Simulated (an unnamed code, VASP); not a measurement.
**TaAs in VASP and in the unnamed code**

```
CELL_PARAMETERS angstrom
-1.72181 1.72181 5.86794
1.72181 -1.72181 5.86794
1.72181 1.72181 -5.86794
ATOMIC_POSITIONS crystal
Ta 0.49997 0.49997 0.00000
Ta 0.24997 0.74997 0.50000
As 0.08263 0.08263 0.00000
As 0.83263 0.33263 0.50000
```

Alike in both runs: functional PBEsol; k mesh 11 × 11 × 11; occupations fermi-dirac, width 0.05 eV; no spin polarisation; Hubbard terms Ta d U = 4.0 eV.

|  | VASP | unnamed code |
| --- | --- | --- |
| version | VASP 6.6.1 | unnamed code |
| potentials or method | VASP PAW PBE potentials, release 64 (Ta_sv_GW, As_d) | unnamed-code PAW |
| plane-wave cutoff (eV) | 510 | 420 |
| valence electrons in the cell | 56 | 56 |
| task | single point | band structure |

```csv
,VASP,unnamed code,unnamed code less VASP
gap on the k mesh at the Fermi level (eV),none,none,-
pressure (GPa),2.5,-1.6,-4.16
"traceless stress, the component that is largest in VASP (GPa)",-0.78,-0.26,+0.523
rms of the force components (eV/Å),0.013,0.006,-0.0064
```

VASP's potentials were made for PBE, not for PBEsol. The programs project onto different local orbitals, so the same U acts differently, and such runs can settle in different states. Atom by atom the forces differ by 0.006 eV/Å (rms over components). A gap of «none» marks a metal or a gap that the smearing closes.

Neither program's run includes spin-orbit coupling.

How long it took:

|  | VASP | unnamed code |
| --- | --- | --- |
| wall time | not given | 56 s |
| run on | 1 core | 2 threads |
| processor | Intel Xeon Platinum 8259CL (Skylake/Cascade Lake) | Arm Neoverse V1 |
| launch command | `mpirun -np 1 vasp_std > vasp.out` | `dft run input.yaml --threads 2 --pin off --max-ram 5632MiB --backend cpu --events-out ev --progress --plain --runs-dir out` |

Each time is that of a single run on a shared host, so it is rough. A run may also have computed things that aren't shown. The unnamed code was a development build.
